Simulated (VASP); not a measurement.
**Pt: elastic constants with PBEsol**

Pt:

```
CELL_PARAMETERS angstrom
-1.58422 1.58422 1.58422
1.58422 -1.58422 1.58422
1.58422 1.58422 -1.58422
ATOMIC_POSITIONS crystal
Pt 0.00000 0.00000 0.00000
```

* Program: VASP 6.6.1
* Task: elastic constants
* Functional: PBEsol
* Potentials or basis: VASP PAW PBE potentials, release 64 (Pt)
* Cutoff: 500 eV
* k mesh: 9 × 9 × 9
* Occupations: fermi-dirac, width 0.05 eV
* Spin: no spin polarisation
* Dipole correction: no
* Ions in elastic constants: relaxed
* Further INCAR settings: ALGO = Normal; EDIFF = 1e-08; IBRION = 6; POTIM = 0.015; NSW = 1; ISIF = 3

| Item | Value |
| --- | --- |
| Elastic constants C11, C12, C44 | 102, 268, 155 GPa |
| Voigt bulk modulus | 213 GPa |

Elastic tensor in Voigt notation (GPa, in the Cartesian axes of the cell as first typed):
```
102 268 268   0   0   0
268 102 268   0   0   0
268 268 102   0   0   0
  0   0   0 155   0   0
  0   0   0   0 155   0
  0   0   0   0   0 155
```

Clamped-ion elastic tensor (GPa):
```
102 268 268   0   0   0
268 102 268   0   0   0
268 268 102   0   0   0
  0   0   0 155   0   0
  0   0   0   0 155   0
  0   0   0   0   0 155
```

Run time: 110 s on 1 thread of AMD EPYC 7R43 64-Core Processor (Zen 3) (shared host), peak memory 0.15 GiB.

Note on the elastic constants: the cell is under a tension of 11.9 GPa (a pressure of −11.9 GPa), the mean of the first three numbers on OUTCAR's first "in kB" line. By convention, VASP's IBRION = 6 tables give the curvature of the energy in logarithmic strain, while the moduli and stability follow from the slopes of stress against strain. In a stressed cell the two differ by the pressure in the nine constants of the upper-left block (C11, C12, …, C33). So 11.9 GPa was taken from those nine, and the others, such as C44, are unchanged. That makes C11 102 GPa in place of 114, and the Voigt bulk modulus 213 GPa in place of 225.

Caveat: the cell is under stress, which shifts elastic constants; the elastic tensor has a negative eigenvalue, so either the cell is unstable as it stands or the mesh is too thin; the PAW data sets were made with another functional, which shifts forces and pressure a little.
